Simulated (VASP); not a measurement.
# In16HO24 (a cell with a defect) in VASP: notebook

The runs below take In16HO24 (a cell with a defect) through single point, with LDA, r2SCAN.

All numbers are computed with VASP 6.6.1; they aren't measurements. Logs are shortened: lines on timing, memory, paths and dates and some standing lists are left out, and cuts for length are marked.

**1. The cell of the first run**

The cell holds a defect, 41 atoms: a = 8.910 Å, b = 8.910 Å, c = 8.910 Å, α = 109.47°, β = 109.47°, γ = 109.47°.

**2. Single point, LDA**

Input file INCAR:

```
SYSTEM = In16HO24
PREC = Accurate
ENCUT = 520
EDIFF = 1E-6
ISMEAR = -1
SIGMA = 0.01
LREAL = Auto
LASPH = .True.
NELM = 120
ALGO = Normal
ISIF = 2
LWAVE = .False.
LCHARG = .False.
GGA = CA
NBANDS = 202
NELECT = 352.0
GGA_COMPAT = .False.
```

Input file KPOINTS:

```
Automatic mesh
0
Gamma
  1 1 1
  0.25 0.25 0.25
```

Input file POSCAR:

```
In16HO24
1.0
   -5.1442825100      5.1442825100      5.1442825100
    5.1442825100     -5.1442825100      5.1442825100
    5.1442825100      5.1442825100     -5.1442825100
In O H
16 24 1
Direct
    0.2849020800      0.5329383900      0.7505579600
    0.7114178700      0.4601596700      0.2423573100
   -0.0020307900      0.4958719200     -0.0050619000
   -0.0093185300      0.0009432100      0.4984206000
    0.7542354400      0.2742156600      0.5313550600
    0.2177786300      0.7272732200      0.4576704800
    0.7755476200      0.0249466800      0.7491484600
    0.2117152700      0.9666582600      0.2442533100
    0.5212373400      0.7374597900      0.2773244100
    0.7473920300      0.7802419100      0.0324084500
    0.4979297900     -0.0036018700     -0.0012918000
    0.5176109900      0.4807982100      0.4981336400
    0.2448816600      0.2121099000      0.9622211300
    0.4670508400      0.2490871700      0.7182440200
    0.9660925600      0.2485964200      0.2123015200
    0.0325994000      0.7483341300      0.7832152400
    0.5137170300      0.7500777900      0.5427573400
    0.7803785000      0.5375875300      0.5313224300
    0.5030048900      0.2300692300      0.9604941900
    0.7681065100      0.7250705800      0.2617135100
    0.2481314400      0.4730577100      0.4692091100
    0.2698722300      0.0051861500      0.0404964300
    0.4553291700      0.4574892600      0.2286284500
    0.9541682000      0.7262487900      0.9914181400
    0.7369082800      0.2227923600      0.2697774200
    0.9573149800      0.5009984600      0.2302532000
    0.2267881400      0.9736796500      0.5044644400
    0.0418162700      0.2694875600      0.0068854300
    0.0361874900      0.4890967300      0.7624991000
    0.7238373500      0.9866805600      0.9535647400
    0.2661986200      0.7350408500      0.2305941900
    0.9851646200      0.9516321200      0.7253506100
    0.7272871200      0.2596278700      0.7710117300
    0.2590034700      0.7692687000      0.7222670400
    0.2244580200      0.2712045100      0.7343633400
    0.4875176400      0.7590794000      0.0333601300
    0.0065419200      0.0489036200      0.2729902300
    0.7481417800      0.0192009400      0.4894758900
    0.5443907500      0.5308409100      0.7679177000
    0.4678450500      0.2157584100      0.4539272600
    0.3787862500      0.6172073600      0.5171972100
```

Potentials or basis: VASP PAW LDA potentials, release 64 (In_d, O, H).

Command:

```console
$ cat potpaw_LDA.64/In_d/POTCAR potpaw_LDA.64/O/POTCAR potpaw_LDA.64/H/POTCAR > POTCAR
$ mpirun -np 1 vasp_std > vasp.out
```

OUTCAR:

```text
SYSTEM = In16HO24
   PREC = Accurate
   ENCUT = 520
   EDIFF = 1E-6
   ISMEAR = -1
   LREAL = Auto
   LASPH = .True.
   NELM = 120
   ISIF = 2
   GGA = CA
   NELECT = 352.0

 ion  position               nearest neighbor table
   1  0.285  0.533  0.751-  35 2.15  29 2.16  36 2.20  21 2.26  39 2.27  34 2.28  11 3.38  10 3.39
                            14 3.42  16 3.43  12 3.55   6 3.58   9 3.86   3 3.87   5 3.88   4 3.88
   2  0.711  0.460  0.242-  26 2.14  20 2.18  19 2.21  18 2.23  23 2.24  25 2.28  12 3.28  11 3.38
                            13 3.42  15 3.42   9 3.42   5 3.48   6 3.71  14 3.84  10 3.88   3 3.89
   3  0.998  0.496  0.995-  29 2.19  33 2.20  28 2.21  24 2.22  31 2.22  26 2.23   6 3.37   5 3.38
                            16 3.39  15 3.39   7 3.43   8 3.44   9 3.82  13 3.87  14 3.87   1 3.87
   4  0.991  0.001  0.498-  27 2.18  38 2.20  35 2.22  32 2.22  20 2.22  37 2.23  13 3.39   7 3.39
                            10 3.39   9 3.43   8 3.47  14 3.47   6 3.66   5 3.72   1 3.88  15 3.89
   5  0.754  0.274  0.531-  38 2.16  25 2.16  29 2.22  40 2.23  33 2.27  18 2.28  12 3.23   3 3.38
                             7 3.41  16 3.47  14 3.48   2 3.48   4 3.72  11 3.88   1 3.88  15 3.89
   6  0.218  0.727  0.458-  41 2.02  27 2.06  34 2.14  26 2.14  31 2.22  21 2.40  17 2.40   8 3.30
                             3 3.37  15 3.48   9 3.57   1 3.58   4 3.66   2 3.71  16 3.77  14 3.80
   7  0.776  0.025  0.749-  30 2.12  32 2.22  38 2.23  33 2.23  17 2.27  28 2.29  15 3.39   4 3.39
                             5 3.41   3 3.43  13 3.44   9 3.46  11 3.84  10 3.86  14 3.89  16 3.90
   8  0.212  0.967  0.244-  22 2.15  40 2.15  24 2.23  37 2.24  31 2.25  27 2.26   6 3.30  16 3.38
                            10 3.40   3 3.44   4 3.47  14 3.47  12 3.77  15 3.86  13 3.86  11 3.88
   9  0.521  0.737  0.277-  31 2.16  36 2.18  38 2.21  23 2.21  20 2.29  17 2.35   2 3.42   4 3.43
                            10 3.46   7 3.46  12 3.48   6 3.57   3 3.82  13 3.85   1 3.86  11 3.91
  10  0.747  0.780  0.032-  24 2.16  39 2.18  20 2.22  30 2.22  36 2.26  37 2.29   1 3.39   4 3.39
                            11 3.40   8 3.40  15 3.44   9 3.46   7 3.86   2 3.88  14 3.89   3 3.90
  11  0.498  0.996  0.999-  30 2.20  22 2.21  19 2.21  25 2.21  36 2.21  34 2.24   2 3.38   1 3.38
                            16 3.39  10 3.40  15 3.42  13 3.42   7 3.84   8 3.88   5 3.88  14 3.89
  12  0.518  0.481  0.498-  41 2.01  18 2.12  40 2.12  23 2.20  39 2.21  21 2.30  17 2.31   5 3.23
                             2 3.28  14 3.31   9 3.48   1 3.55  16 3.75   8 3.77  13 3.90  10 3.92
  13  0.245  0.212  0.962-  28 2.16  23 2.18  35 2.23  22 2.23  32 2.26  19 2.26   4 3.39  16 3.40
                            14 3.42   2 3.42  11 3.42   7 3.44   9 3.85   8 3.86   3 3.87  15 3.87
  14  0.467  0.249  0.718-  19 2.15  33 2.17  39 2.21  27 2.21  40 2.28  35 2.28  12 3.31  13 3.42
                             1 3.42   8 3.47   4 3.47   5 3.48   6 3.80   2 3.84   3 3.87  11 3.89
  15  0.966  0.249  0.212-  37 2.13  28 2.19  25 2.22  26 2.23  30 2.27  21 2.31   7 3.39   3 3.39
                            11 3.42   2 3.42  10 3.44   6 3.48   8 3.86  13 3.87   4 3.89   5 3.89
  16  0.033  0.748  0.783-  18 2.15  32 2.17  34 2.22  24 2.23  22 2.24  29 2.27   8 3.38   3 3.39
                            11 3.39  13 3.40   1 3.43   5 3.47  12 3.75   6 3.77   7 3.90  10 3.91
  17  0.514  0.750  0.543-  41 1.26   7 2.27  12 2.31   9 2.35   6 2.40
  18  0.780  0.538  0.531-  12 2.12  16 2.15   2 2.23   5 2.28
  19  0.503  0.230  0.960-  14 2.15  11 2.21   2 2.21  13 2.26
  20  0.768  0.725  0.262-   2 2.18  10 2.22   4 2.22   9 2.29
  21  0.248  0.473  0.469-  41 1.22   1 2.26  12 2.30  15 2.31   6 2.40
  22  0.270  0.005  0.040-   8 2.15  11 2.21  13 2.23  16 2.24
  23  0.455  0.457  0.229-  13 2.18  12 2.20   9 2.21   2 2.24
  24  0.954  0.726  0.991-  10 2.16   3 2.22  16 2.23   8 2.23
  25  0.737  0.223  0.270-   5 2.16  11 2.21  15 2.22   2 2.28
  26  0.957  0.501  0.230-   6 2.14   2 2.14  15 2.23   3 2.23
  27  0.227  0.974  0.504-   6 2.06   4 2.18  14 2.21   8 2.26
[... 12 lines left out ...]
  40  0.468  0.216  0.454-  12 2.12   8 2.15   5 2.23  14 2.28
  41  0.379  0.617  0.517-  21 1.22  17 1.26  12 2.01   6 2.02

  LATTYP: Found a body centered cubic cell.
 ALAT       =    10.2885650200

  Lattice vectors:

 A1 = (  -5.1442825100,   5.1442825100,   5.1442825100)
 A2 = (   5.1442825100,  -5.1442825100,   5.1442825100)
 A3 = (   5.1442825100,   5.1442825100,  -5.1442825100)

Analysis of symmetry for initial positions (statically):
=====================================================================
 Subroutine PRICEL returns:
 Original cell was already a primitive cell.

 Routine SETGRP: Setting up the symmetry group for a
 body centered cubic supercell.

 Subroutine GETGRP returns: Found  1 space group operations
 (whereof  1 operations were pure point group operations)
 out of a pool of 48 trial point group operations.

The static configuration has the point symmetry C_1 .

Analysis of symmetry for dynamics (positions and initial velocities):
=====================================================================
 Subroutine PRICEL returns:
 Original cell was already a primitive cell.
[... 127 lines left out ...]
     0.097195284  0.000000000  0.097195284     0.000000000  1.000000000  0.000000000
     0.097195284  0.097195284  0.000000000     0.000000000  0.000000000  1.000000000

  Length of vectors
     0.137454889  0.137454889  0.137454889

  Shift w.r.t. Gamma in fractional coordinates (k-lattice)
     0.250000000  0.250000000  0.250000000

 Subroutine IBZKPT returns following result:
 ===========================================

 Found      1 irreducible k-points:

 Following reciprocal coordinates:
            Coordinates               Weight
  0.250000  0.250000  0.250000      2.000000
   k-points           NKPTS =      1   k-points in BZ     NKDIM =      1   number of bands    NBANDS=    202
   number of dos      NEDOS =    301   number of ions     NIONS =     41
   total plane-waves  NPLWV = 343000
   dimension x,y,z NGX =    70 NGY =   70 NGZ =   70
   dimension x,y,z NGXF=   140 NGYF=  140 NGZF=  140
   ions per type =              16  24   1
   NGX,Y,Z   is equivalent  to a cutoff of  13.06, 13.06, 13.06 a.u.
   NGXF,Y,Z  is equivalent  to a cutoff of  26.12, 26.12, 26.12 a.u.
 SYSTEM =  In16HO24
   PREC   = accura    normal or accurate (medium, high low for compatibility)
   ISTART =      0    job   : 0-new  1-cont  2-samecut
   ICHARG =      2    charge: 1-file 2-atom 10-const
   ISPIN  =      1    spin polarized calculation?
   LNONCOLLINEAR =      F non collinear calculations
   LSORBIT =      F    spin-orbit coupling
   LASPH  =      T    aspherical Exc in radial PAW
   ENCUT  =  520.0 eV  38.22 Ry    6.18 a.u.  16.57 16.57 16.57*2*pi/ulx,y,z
   NELM   =    120;   NELMIN=  2; NELMDL= -5     # of ELM steps
   EDIFF  = 0.1E-05   stopping-criterion for ELM
   LREAL  =      T    real-space projection
   EDIFFG = 0.1E-04   stopping-criterion for IOM
   NSW    =      0    number of steps for IOM
   IBRION =     -1    ionic relax: 0-MD 1-quasi-New 2-CG
   NFREE  =      0    steps in history (QN), initial steepest desc. (CG)
   ISIF   =      2    stress and relaxation
   ISYM   =      2    0-nonsym 1-usesym 2-fastsym
   POTIM  = 0.5000    time-step for ionic-motion
   TEBEG  =    0.0;   TEEND  =   0.0 temperature during run
   PSTRESS=    0.0 pullay stress
   NELECT =     352.0000    total number of electrons
   NUPDOWN=      -1.0000    fix difference up-down
   EMIN   =  10.00;   EMAX   =-10.00  energy-range for DOS
   EFERMI =   0.00;   METHOD = LEGACY
   ISMEAR =    -1;   SIGMA  =   0.01  broadening in eV -4-tet -1-fermi 0-gaus
   EFERMI_NEDOS =   21; number of points for ismear=-14 and -15
   IALGO  =     38    algorithm
   IMIX   =      4    mixing-type and parameters
     AMIX     =   0.40;   BMIX     =  1.00
     AMIX_MAG =   1.60;   BMIX_MAG =  1.00
  volume/ion in A,a.u.               =      13.28        89.63
  Fermi-wavevector in a.u.,A,eV,Ry     =   1.415503  2.674914 27.261311  2.003650
  Thomas-Fermi vector in A             =   2.536935
   LORBIT       =      0    0 simple, 1 ext, 2 COOP (PROOUT), +10 PAW based schemes
   GGA     = CA    functional components
   LHFCALC =     F    Hartree Fock is set to
   AEXX    =    0.0000 exact exchange contribution
   IVDW    =     0    specifies the selected vdW correction
   LEPSILON=     F    determine dielectric tensor
   LRPA    =     F    only Hartree local field effects (RPA)
 non-spin polarized calculation
  energy-cutoff  :      520.00
  volume of cell :      544.55
 maximum number of plane-waves:     14672
 NGX is ok and might be reduce to    70
   NGX = 33   NGY = 33   NGZ = 33

 number of electron     352.0000024 magnetization

 Free energy of the ion-electron system (eV)
  ---------------------------------------------------
  ext. energy  EPLUGINS =         0.00000000
  ---------------------------------------------------
  free energy    TOTEN  =      -264.22316392 eV

  energy without entropy =     -264.22316392  energy(sigma->0) =     -264.22316392

 E-fermi :   4.8706     XC(G=0): -11.2930

 val. band max:        4.5614575737   @ k =   0.2500   0.2500   0.2500
 cond. band min:       7.9873007369   @ k =   0.2500   0.2500   0.2500
 fundamental gap:      3.4258431632
 Fermi energy:         4.8705757372

 k-point     1 :       0.2500    0.2500    0.2500
  band No.  band energies     occupation
      1     -13.3210      2.00000
      2     -12.4262      2.00000
      3     -12.3819      2.00000
      4     -12.2994      2.00000
      5     -12.1724      2.00000
      6     -12.0720      2.00000
[... 180 lines left out ...]
    187      10.2446      0.00000
    188      10.2677      0.00000
 [bands above 188 left out]

------------------------ aborting loop because EDIFF is reached ----------------------------------------

  FORCE on cell =-STRESS in cart. coord.  units (eV):
  Direction    XX          YY          ZZ          XY          YZ          ZX
  --------------------------------------------------------------------------------------
  -------------------------------------------------------------------------------------
  Total      -39.2875952    -37.6945935    -45.8488642     -4.0785365     -0.4380239      0.1901483
  in kB     -115.5930186   -110.9060461   -134.8977606    -11.9999799     -1.2887657      0.5594593
  external PRESSURE =    -120.4656084 kB  Pullay stress =       0.0000000 kB

 VOLUME and BASIS-vectors are now :
 -----------------------------------------------------------------------------
  energy-cutoff  :      520.00
  volume of cell :      544.55
      direct lattice vectors                 reciprocal lattice vectors
    -5.144282510  5.144282510  5.144282510     0.000000000  0.097195284  0.097195284
     5.144282510 -5.144282510  5.144282510     0.097195284  0.000000000  0.097195284
     5.144282510  5.144282510 -5.144282510     0.097195284  0.097195284  0.000000000

 POSITION                                       TOTAL-FORCE (eV/Angst)
 -----------------------------------------------------------------------------------
      5.13705      2.58511      0.34612         0.026576      0.028034      0.023884
     -0.04579      2.53930      4.78017         0.006725      0.021367     -0.036501
      2.53531      7.70117      2.56650        -0.006518     -0.007187     -0.014384
     -2.52748      7.65551      2.53718        -0.028292      0.026294      0.001085
      0.26408      5.20280      2.55720         0.047812     -0.022734     -0.024812
      4.97537     -0.26660      2.50723        -0.020269     -0.082679      0.033144
[... 33 lines left out ...]
      1.03833      3.63193      1.18152         0.146040      0.039562      0.021842
      3.88711      1.43410      2.46306         0.030117      0.006934      0.045030
 -----------------------------------------------------------------------------------
    total drift:                               -0.015066      0.004599     -0.007375

  FREE ENERGIE OF THE ION-ELECTRON SYSTEM (eV)
  ---------------------------------------------------
  free  energy   TOTEN  =      -264.2231639154 eV

  energy  without entropy=     -264.2231639154  energy(sigma->0) =     -264.22316392
```

Wall time 7.1 min (1 thread of Oxide Virtual Turin-like, shared host); peak memory 0.51 GiB.

What came out:

```yaml
Free_energy: -264.2232 eV
Largest_force: 0.157 eV/Å
```

Forces in eV/Å, atoms in the order of the input:
```
In   0.027  0.028  0.024
In   0.007  0.021 -0.037
In  -0.007 -0.007 -0.014
In  -0.028  0.026  0.001
In   0.048 -0.023 -0.025
In  -0.020 -0.083  0.033
In   0.002  0.009  0.064
In   0.000  0.030 -0.030
In   0.009  0.041  0.031
In   0.035 -0.009 -0.009
In  -0.004  0.001  0.013
In  -0.074  0.069  0.004
In  -0.037 -0.001 -0.021
In  -0.010 -0.048 -0.015
In  -0.028 -0.071 -0.020
In  -0.014  0.023  0.001
O   -0.106 -0.046  0.083
O   -0.041 -0.010 -0.151
O    0.092 -0.015 -0.096
O    0.096 -0.095 -0.014
O    0.080  0.012 -0.029
O   -0.113 -0.086 -0.028
O   -0.014  0.120  0.099
O    0.022  0.113  0.092
O    0.017 -0.106  0.084
O   -0.053  0.106  0.006
O   -0.048 -0.086  0.035
O   -0.001 -0.096 -0.085
O    0.106 -0.082  0.007
O    0.092  0.067  0.020
O    0.078  0.009 -0.126
O    0.093  0.018  0.115
O   -0.080 -0.013  0.109
O   -0.027  0.071 -0.082
O   -0.097  0.079  0.015
O   -0.101  0.000  0.108
O   -0.083 -0.034 -0.101
O    0.010  0.125 -0.045
O   -0.004 -0.105 -0.083
O    0.146  0.040  0.022
H    0.030  0.007  0.045
```

Levels at points of the mesh, in eV from the Fermi level:
```csv
k point,band 174,band 175,band 176,band 177,band 178,band 179
"(0.25, 0.25, 0.25)",-0.34,-0.32,-0.31,3.12,3.19,3.21
```

Caveat: the k points lie up to 0.86 Å⁻¹ apart, too coarse for converged energies, forces and pressures; the cell carries a net charge on a neutralising background, which shifts energy and pressure; the cell is charged against a uniform background, so pressure and absolute levels hang on convention; spin-orbit coupling is left out, which moves the levels of the heavy elements.

**3. Single point, LDA**

Edit INCAR of step 2 so:

```diff
@@ -12,6 +12,7 @@
 LWAVE = .False.
-LCHARG = .False.
-GGA = CA
+LCHARG = .True.
+LELF = .True.
+LVHAR = .True.
+NELECT = 352.0
 NBANDS = 202
-NELECT = 352.0
 GGA_COMPAT = .False.
```

KPOINTS is that of step 2.

Input file POSCAR:

```
In16HO24
1.0
   -5.1442825100      5.1442825100      5.1442825100
    5.1442825100     -5.1442825100      5.1442825100
    5.1442825100      5.1442825100     -5.1442825100
In O H
16 24 1
Direct
    0.2895957600      0.5302544900      0.7744745500
    0.7185839800      0.4613216300      0.2492949100
   -0.0006298100      0.4961862800      0.0012552800
   -0.0031164300     -0.0023387100      0.4978359200
    0.7481122000      0.2771772300      0.5303156800
    0.2598899800      0.7409691300      0.4667062000
    0.7819208000      0.0273093200      0.7452163500
    0.2145727000      0.9670614600      0.2434271200
    0.5330470000      0.7428376500      0.2818477300
    0.7497544900      0.7753159000      0.0309353300
    0.4964423000     -0.0069431200     -0.0074578000
    0.5067012700      0.4997621600      0.5029269400
    0.2487852800      0.2099532500      0.9662091800
    0.4687621300      0.2506185400      0.7178882400
    0.9496577600      0.2286473200      0.1970111800
    0.0316971800      0.7426518400      0.7785416300
    0.5268457300      0.7608020100      0.5389201000
    0.7726624200      0.5370951800      0.5338319200
    0.5099306900      0.2325811500      0.9634272800
    0.7710733300      0.7206813300      0.2624692900
    0.2003992900      0.4195990700      0.4685296000
    0.2694787100     -0.0017894200      0.0346401200
    0.4536613800      0.4576467100      0.2290413900
    0.9549002700      0.7214384400      0.9894387800
    0.7320064900      0.2200204300      0.2664494500
    0.9779683400      0.5076118800      0.2489794900
    0.2358252700      0.9730533100      0.5062266600
    0.0406351800      0.2654178400      0.0052897100
    0.0357678500      0.4880059800      0.7660332100
    0.7186296300      0.9784145900      0.9435034500
    0.2739928300      0.7383710800      0.2254587300
    0.9888787600      0.9487821900      0.7237582700
    0.7270451000      0.2598924100      0.7696138600
    0.2603124900      0.7542174800      0.7140532900
    0.2281478400      0.2658712900      0.7407112600
    0.4968463600      0.7652013700      0.0407091800
    0.0006444300      0.0334369500      0.2635920500
    0.7602094000      0.0290843000      0.4899727100
    0.5390979000      0.5323915400      0.7683135200
    0.4613625800      0.2278484000      0.4530377800
    0.1450964900      0.4976242100      0.4884711600
```

Potentials or basis: VASP PAW LDA potentials, release 64 (In_d, O, H).

Command:

```console
$ cat potpaw_LDA.64/In_d/POTCAR potpaw_LDA.64/O/POTCAR potpaw_LDA.64/H/POTCAR > POTCAR
$ mpirun -np 1 vasp_std > vasp.out
```

It took 7.9 min on 1 thread of Oxide Virtual Turin-like, shared host; peak memory 0.49 GiB.

It converged, with:

```yaml
Free_energy: -264.6742 eV
Largest_force: 0.496 eV/Å
```

Forces on the atoms (eV/Å):
```
In  -0.055  0.001  0.024
In   0.019  0.003 -0.067
In  -0.029 -0.014  0.039
In  -0.006  0.010  0.002
In   0.053 -0.001 -0.009
In   0.010 -0.071  0.083
In   0.006  0.011  0.048
In  -0.003  0.003 -0.053
In   0.008  0.034  0.020
In   0.047  0.009  0.008
In   0.018  0.034  0.006
In  -0.052  0.042  0.013
In  -0.047 -0.010  0.017
In  -0.015 -0.056 -0.006
In  -0.013  0.012 -0.047
In   0.031  0.023 -0.031
O   -0.106 -0.103  0.011
O   -0.081  0.022 -0.108
O    0.077 -0.010 -0.107
O    0.104 -0.089 -0.032
O   -0.323  0.258  0.043
O   -0.104 -0.094 -0.012
O   -0.005  0.106  0.091
O    0.023  0.116  0.072
O    0.007 -0.116  0.107
O   -0.103  0.069 -0.010
O   -0.044 -0.069  0.066
O   -0.009 -0.119 -0.104
O    0.112 -0.060  0.040
O    0.140  0.085  0.046
O    0.107  0.038 -0.134
O    0.087  0.011  0.109
O   -0.080 -0.024  0.109
O   -0.029  0.075 -0.067
O   -0.072  0.089  0.028
O   -0.128 -0.006  0.059
O   -0.099 -0.035 -0.111
O    0.020  0.125 -0.084
O    0.018 -0.091 -0.092
O    0.112  0.078 -0.009
H    0.403 -0.286  0.039
```

Levels at points of the mesh, in eV from the Fermi level:
```tsv
k point	band 173	band 174	band 175	band 176	band 177	band 178	band 179	band 180
(0.25, 0.25, 0.25)	-0.32	-0.31	-0.30	-0.28	3.09	3.20	3.25	3.28
```

Caveat: the k points lie up to 0.86 Å⁻¹ apart, too coarse for converged energies, forces and pressures; the cell carries a net charge on a neutralising background, which shifts energy and pressure; the cell is charged against a uniform background, so pressure and absolute levels hang on convention; spin-orbit coupling is left out, which moves the levels of the heavy elements.

[end of part 1 of 2]
